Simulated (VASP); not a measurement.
SiGeS3, 5 atoms in the cell. The structure is orthorhombic, space group Amm2 (No. 38). The conventional cell has a = 3.406 Å, b = 6.515 Å, c = 12.908 Å, α = 90.00°, β = 90.00°, γ = 90.00°. Si (site symmetry mm2) has 4 S at 2.13 to 2.19 Å within 2.8 Å. Ge (site symmetry mm2) has 6 S at 2.59 to 3.55 Å and 2 Ge at 3.41 Å and 4 Si at 3.68 Å within 3.7 Å. Within 2.9 Å of S (site symmetry mm2) lie 2 Si at 2.19 Å. Within 2.8 Å of S (site symmetry m) lie 1 Si at 2.13 Å and 2 Ge at 2.59 Å. 

| Quantity | Value |
| --- | --- |
| Program | VASP 6.6.1 |
| Task | single point |
| Functional | r2SCAN |
| Potentials or basis | VASP PAW PBE potentials, release 64 (Si, Ge_d, S) |
| Cutoff | 550 eV |
| k mesh | 8 × 6 × 6 |
| Occupations | gaussian, width 0.02 eV |
| Spin | no spin polarisation |
| Dipole correction | no |
| Further INCAR settings | ALGO = Normal; EDIFF = 1e-06; NBANDS = 26 |

Potentials or basis: VASP PAW PBE potentials, release 64 (Si, Ge_d, S).

The run is started by

```console
$ cat potpaw_PBE.64/Si/POTCAR potpaw_PBE.64/Ge_d/POTCAR potpaw_PBE.64/S/POTCAR > POTCAR
$ cp INCAR.step1 INCAR
$ mpirun -np 1 vasp_std > vasp.out
$ cp INCAR.step2 INCAR
$ mpirun -np 1 vasp_std > vasp.out
```

Hardware: 1 thread of Intel Xeon 8259CL, with other jobs on the host.

**Question.** Estimate the wall time of this run.

**Answer.** Run time: 26 min on 1 thread of Intel Xeon 8259CL, on a shared host, peak memory 0.47 GiB. Counts: k points 65.
